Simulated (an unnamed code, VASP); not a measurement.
One calculation of SiO2, two programs

```
CELL_PARAMETERS angstrom
5.05200 0.00000 0.00000
-2.52600 4.37516 0.00000
0.00000 0.00000 8.27000
ATOMIC_POSITIONS crystal
Si 0.33333 0.66667 0.06200
Si 0.66667 0.33333 0.56200
Si 0.33333 0.66667 0.43800
Si 0.66667 0.33333 0.93800
O 0.33333 0.66667 0.25000
O 0.66667 0.33333 0.75000
O 0.50000 0.00000 0.00000
O 0.50000 0.50000 0.50000
O 0.00000 0.50000 0.00000
O 0.50000 0.00000 0.50000
O 0.50000 0.50000 0.00000
O 0.00000 0.50000 0.50000
```

Alike in both runs: task single point; functional PBE; k mesh 6 × 6 × 2; occupations gaussian, width 0.1 eV; no spin polarisation.

```csv
,VASP,unnamed code
version,VASP 6.6.1,unnamed code
potentials or method,"VASP PAW PBE potentials, release 64 (Si, O)","scalar-relativistic, plane waves, PAW"
plane-wave cutoff (eV),520,420
valence electrons in the cell,64,64
```

|  | VASP | unnamed code | unnamed code less VASP |
| --- | --- | --- | --- |
| gap on the k mesh at the Fermi level (eV) | 5.67 | 5.68 | +0.008 |
| least direct gap on the mesh (eV) | 5.68 | 5.69 | +0.008 |
| pressure (GPa) | 23.8 | 23.7 | -0.11 |
| traceless stress, the component that is largest in VASP (GPa) | -1.58 | -1.58 | +0.003 |
| rms of the force components (eV/Å) | 0.144 | 0.145 | +0.0007 |

Atom by atom the forces differ by 0.001 eV/Å (rms over components).

Run times:

|  | VASP | unnamed code |
| --- | --- | --- |
| wall time | not given | 3.8 s |
| run on | 1 core | 2 threads |
| processor | Intel Xeon Platinum 8488C (Sapphire Rapids) | Arm Neoverse V1 |
| launch command | `mpirun -np 1 vasp_std > vasp.out` | `dft run input.yaml --threads 2 --pin off --max-ram 5120MiB --backend cpu --events-out ev --progress --plain --runs-dir out` |

Each time is that of a single run on a shared host, so it is rough. A run may also have computed things that aren't shown. The unnamed code was a development build.
